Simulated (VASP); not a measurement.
# LiCl (Fm-3m) in VASP: phonons with revPBE+D3(BJ)

Aim: the phonons of LiCl with revPBE+D3(BJ).

Program: VASP 6.6.1. These are calculated values, not measurements. Logs are shortened: lines on timing, memory, paths and dates and some standing lists are left out, and cuts for length are marked.

### Step 1. The cell of the first run

It takes space group Fm-3m (No. 225, cubic). Conventional cell: a = 5.130 Å, b = 5.130 Å, c = 5.130 Å, α = 90.00°, β = 90.00°, γ = 90.00°. Within 3.4 Å of Li (site symmetry m-3m) lie 6 Cl at 2.56 Å. Within 3.4 Å of Cl (site symmetry m-3m) lie 6 Li at 2.56 Å.

### Step 2. Phonons, revPBE+D3(BJ)

INCAR reads:

```
  PREC = Accurate
  ENCUT = 750
  EDIFF = 1E-8
  ISMEAR = 1
  SIGMA = 0.1
  LREAL = F
  LASPH = T
  NELM = 120
  ALGO = Normal
  ISIF = 2
  LWAVE = F
  LCHARG = F
  GGA = RE
  IVDW = 12
  IBRION = 6
  NFREE = 2
  POTIM = 0.015
  NSW = 1
  GGA_COMPAT = F
```

KPOINTS reads:

```
regular mesh
0
Gamma
  3 3 3
```

POSCAR reads:

```
LiCl
1.0
    0.0000000000      2.5647700000      2.5647700000
    2.5647700000      0.0000000000      2.5647700000
    2.5647700000      2.5647700000      0.0000000000
Li Cl
1 1
Direct
    0.0000000000      0.0000000000      0.0000000000
    0.5000000000      0.5000000000      0.5000000000
```

Potentials or basis: VASP PAW PBE potentials, release 64 (Li_sv, Cl).

Run with:

```sh
> cat potpaw_PBE.64/Li_sv/POTCAR potpaw_PBE.64/Cl/POTCAR > POTCAR
> mpirun -np 1 vasp_std > vasp.out
```

OUTCAR:

```text
PREC = Accurate
   ENCUT = 750
   EDIFF = 1E-8
   ISMEAR = 1
   LREAL = F
   LASPH = T
   NELM = 120
   ISIF = 2
   GGA = RE
   IVDW = 12
   IBRION = 6
   NFREE = 2
   POTIM = 0.015
   NSW = 1
 IVDW          = 12

 ion  position               nearest neighbor table
   1  0.000  0.000  0.000-   2 2.56   2 2.56   2 2.56   2 2.56   2 2.56   2 2.56
   2  0.500  0.500  0.500-   1 2.56   1 2.56   1 2.56   1 2.56   1 2.56   1 2.56

  LATTYP: Found a face centered cubic cell.
 ALAT       =     5.1295400000

  Lattice vectors:

 A1 = (   0.0000000000,   2.5647700000,   2.5647700000)
 A2 = (   2.5647700000,   0.0000000000,   2.5647700000)
 A3 = (   2.5647700000,   2.5647700000,   0.0000000000)

Analysis of symmetry for initial positions (statically):
=====================================================================
 Subroutine PRICEL returns:
 Original cell was already a primitive cell.

 Routine SETGRP: Setting up the symmetry group for a
 face centered cubic supercell.

 Subroutine GETGRP returns: Found 48 space group operations
 (whereof 48 operations were pure point group operations)
 out of a pool of 48 trial point group operations.

The static configuration has the point symmetry O_h .

Analysis of symmetry for dynamics (positions and initial velocities):
=====================================================================
 Subroutine PRICEL returns:
 Original cell was already a primitive cell.

 Routine SETGRP: Setting up the symmetry group for a
 face centered cubic supercell.

 Subroutine GETGRP returns: Found 48 space group operations
 (whereof 48 operations were pure point group operations)
 out of a pool of 48 trial point group operations.

The dynamic configuration has the point symmetry O_h .

 Subroutine INISYM returns: Found 48 space group operations
 (whereof 48 operations are pure point group operations),
 and found     1 'primitive' translations

----------------------------------------------------------------------------------------

                                     Primitive cell

  volume of cell :      33.7423

  direct lattice vectors                    reciprocal lattice vectors
     0.000000000  2.564770000  2.564770000    -0.194949255  0.194949255  0.194949255
     2.564770000  0.000000000  2.564770000     0.194949255 -0.194949255  0.194949255
     2.564770000  2.564770000  0.000000000     0.194949255  0.194949255 -0.194949255

  length of vectors
     3.627132518  3.627132518  3.627132518     0.337662014  0.337662014  0.337662014

  position of ions in fractional coordinates (direct lattice)
     0.000000000  0.000000000  0.000000000
     0.500000000  0.500000000  0.500000000

  ion indices of the primitive-cell ions
   primitive index   ion index
                 1           1
                 2           2

----------------------------------------------------------------------------------------

 KPOINTS: regular mesh

Automatic generation of k-mesh.
 Grid dimensions read from file:
 generate k-points for:    3    3    3

 Generating k-lattice:

  Cartesian coordinates                     Fractional coordinates (reciprocal lattice)
    -0.064983085  0.064983085  0.064983085     0.333333333  0.000000000  0.000000000
     0.064983085 -0.064983085  0.064983085     0.000000000  0.333333333  0.000000000
     0.064983085  0.064983085 -0.064983085     0.000000000  0.000000000  0.333333333

  Length of vectors
     0.112554005  0.112554005  0.112554005

  Shift w.r.t. Gamma in fractional coordinates (k-lattice)
     0.000000000  0.000000000  0.000000000

 Subroutine IBZKPT returns following result:
 ===========================================

 Found      4 irreducible k-points:

 Following reciprocal coordinates:
            Coordinates               Weight
  0.000000  0.000000  0.000000      1.000000
  0.333333  0.000000  0.000000      8.000000
  0.333333  0.333333  0.000000      6.000000
 -0.333333  0.333333  0.000000     12.000000
   k-points           NKPTS =      4   k-points in BZ     NKDIM =      4   number of bands    NBANDS=      9
   number of dos      NEDOS =    301   number of ions     NIONS =      2
   total plane-waves  NPLWV =  32768
   dimension x,y,z NGX =    32 NGY =   32 NGZ =   32
   dimension x,y,z NGXF=    64 NGYF=   64 NGZF=   64
   ions per type =               1   1
   NGX,Y,Z   is equivalent  to a cutoff of  14.67, 14.67, 14.67 a.u.
   NGXF,Y,Z  is equivalent  to a cutoff of  29.33, 29.33, 29.33 a.u.
 SYSTEM =  unknown system
   PREC   = accura    normal or accurate (medium, high low for compatibility)
   ISTART =      0    job   : 0-new  1-cont  2-samecut
   ICHARG =      2    charge: 1-file 2-atom 10-const
   ISPIN  =      1    spin polarized calculation?
   LNONCOLLINEAR =      F non collinear calculations
   LSORBIT =      F    spin-orbit coupling
   LASPH  =      T    aspherical Exc in radial PAW
   ENCUT  =  750.0 eV  55.12 Ry    7.42 a.u.   8.10  8.10  8.10*2*pi/ulx,y,z
   NELM   =    120;   NELMIN=  2; NELMDL= -5     # of ELM steps
   EDIFF  = 0.1E-07   stopping-criterion for ELM
   LREAL  =      F    real-space projection
   EDIFFG = 0.1E-06   stopping-criterion for IOM
   NSW    =     61    number of steps for IOM
   IBRION =      6    ionic relax: 0-MD 1-quasi-New 2-CG
   NFREE  =      2    steps in history (QN), initial steepest desc. (CG)
   ISIF   =      2    stress and relaxation
   ISYM   =      2    0-nonsym 1-usesym 2-fastsym
   POTIM  = 0.0150    time-step for ionic-motion
   TEBEG  =    0.0;   TEEND  =   0.0 temperature during run
   PSTRESS=    0.0 pullay stress
   NELECT =      10.0000    total number of electrons
   NUPDOWN=      -1.0000    fix difference up-down
   EMIN   =  10.00;   EMAX   =-10.00  energy-range for DOS
   EFERMI =   0.00;   METHOD = LEGACY
   ISMEAR =     1;   SIGMA  =   0.10  broadening in eV -4-tet -1-fermi 0-gaus
   EFERMI_NEDOS =   21; number of points for ismear=-14 and -15
   IALGO  =     38    algorithm
   IMIX   =      4    mixing-type and parameters
     AMIX     =   0.40;   BMIX     =  1.00
     AMIX_MAG =   1.60;   BMIX_MAG =  1.00
  volume/ion in A,a.u.               =      16.87       113.85
  Fermi-wavevector in a.u.,A,eV,Ry     =   1.091482  2.062601 16.209056  1.191332
  Thomas-Fermi vector in A             =   2.227728
   LORBIT       =      0    0 simple, 1 ext, 2 COOP (PROOUT), +10 PAW based schemes
   GGA     = RE    functional components
   LHFCALC =     F    Hartree Fock is set to
   AEXX    =    0.0000 exact exchange contribution
   IVDW    =    12    specifies the selected vdW correction
   LEPSILON=     F    determine dielectric tensor
   LRPA    =     F    only Hartree local field effects (RPA)
 finite differences with symmetry
 non-spin polarized calculation
 Methfessel and Paxton  Order N= 1 SIGMA  =   0.10
  energy-cutoff  :      750.00
  volume of cell :       33.74
 maximum number of plane-waves:      1591
   NGX = 17   NGY = 17   NGZ = 17

--------------------------------------- Ionic step        1  -------------------------------------------

 number of electron      10.0000002 magnetization

 Free energy of the ion-electron system (eV)
  ---------------------------------------------------
  ext. energy  EPLUGINS =         0.00000000
  ---------------------------------------------------
  free energy    TOTEN  =        -6.95966580 eV

  energy without entropy =       -6.96037719  energy(sigma->0) =       -6.95990293

------------------------ aborting loop because EDIFF is reached ----------------------------------------

 Edisp (eV)   -0.89320

 E8    (eV) :    -0.5866
[... 151 lines left out ...]
--------------------------------------- Ionic step        5  -------------------------------------------

 number of electron      10.0000002 magnetization

 Free energy of the ion-electron system (eV)
  ---------------------------------------------------
  ext. energy  EPLUGINS =         0.00000000
  ---------------------------------------------------
  free energy    TOTEN  =        -6.95959051 eV

  energy without entropy =       -6.96030173  energy(sigma->0) =       -6.95982758

 E-fermi :   0.7822     XC(G=0):  -8.5008

 val. band max:        0.6987159732   @ k =   0.0000   0.0000   0.0000
 cond. band min:       7.2273981584   @ k =   0.0000   0.0000   0.0000
 fundamental gap:      6.5286821852
 Fermi energy:         0.7821921680

 k-point     1 :       0.0000    0.0000    0.0000
  band No.  band energies     occupation
      1     -43.0667      2.00000
      2     -12.6873      2.00000
      3       0.6985      1.99793
      4       0.6987      1.99683
      5       0.6987      1.99683
      6       7.2274      0.00000
      7      12.6934      0.00000
      8      12.6934      0.00000
      9      12.6946      0.00000
[... 91 lines left out ...]
  FREE ENERGIE OF THE ION-ELECTRON SYSTEM (eV)
  ---------------------------------------------------
  free  energy   TOTEN  =        -7.8527954535 eV

  energy  without entropy=       -7.8535066762  energy(sigma->0) =       -7.85303253

 INTERNAL STRAIN TENSORS FROM DISPLACED ATOMS
 ============================================

 INTERNAL STRAIN TENSOR FOR ION    1 for displacements in x,y,z  (eV/Angst):
          X           Y           Z          XY          YZ          ZX
  --------------------------------------------------------------------------------
  x     0.00000     0.00000     0.00000     0.00000     0.00000     0.00000
  y     0.00000     0.00000     0.00000     0.00000     0.00000     0.00000
  z     0.00000     0.00000     0.00000     0.00000     0.00000     0.00000

 INTERNAL STRAIN TENSOR FOR ION    2 for displacements in x,y,z  (eV/Angst):
          X           Y           Z          XY          YZ          ZX
  --------------------------------------------------------------------------------
  x     0.00000     0.00000     0.00000     0.00000     0.00000     0.00000
  y     0.00000     0.00000     0.00000     0.00000     0.00000     0.00000
  z     0.00000     0.00000     0.00000     0.00000     0.00000     0.00000

 Eigenvectors and eigenvalues of the dynamical matrix
 ----------------------------------------------------

   1 f  =    5.270658 THz    33.116518 2PiTHz  175.810211 cm-1    21.797678 meV
             X         Y         Z           dx          dy          dz
      0.000000  0.000000  0.000000     0.914898   -0.000000    0.000000
      2.564770  2.564770  2.564770    -0.403684    0.000000    0.000000
[... 21 lines left out ...]
   6 f/i=    0.015115 THz     0.094968 2PiTHz    0.504169 cm-1     0.062509 meV
             X         Y         Z           dx          dy          dz
      0.000000  0.000000  0.000000     0.291906   -0.181932    0.211312
      2.564770  2.564770  2.564770     0.661567   -0.412325    0.478912

 ELASTIC MODULI CONTR FROM IONIC RELAXATION (kBar)
 Direction    XX          YY          ZZ          XY          YZ          ZX
 --------------------------------------------------------------------------------
 XX           0.0000      0.0000      0.0000      0.0000      0.0000      0.0000
 YY           0.0000      0.0000      0.0000      0.0000      0.0000      0.0000
 ZZ           0.0000      0.0000      0.0000      0.0000      0.0000      0.0000
 XY           0.0000      0.0000      0.0000      0.0000      0.0000      0.0000
 YZ           0.0000      0.0000      0.0000      0.0000      0.0000      0.0000
 ZX           0.0000      0.0000      0.0000      0.0000      0.0000      0.0000
 --------------------------------------------------------------------------------
```

It took 20 s on 1 thread of Intel Xeon 8481C, shared host; peak memory 0.18 GiB.

What came out:

```
Highest phonon frequency at Γ, LO-TO splitting left out : 176 cm⁻¹
Dispersion energy per atom                              : -0.447 eV
```

Phonon frequencies in cm⁻¹ (negative: imaginary):
```
              q point           frequencies
(0.000, 0.000, 0.000)  -1 -1 -1 176 176 176
```

Caveat: the k points lie up to 0.71 Å⁻¹ apart; the cell stands under pressure or tension, which shifts response properties.
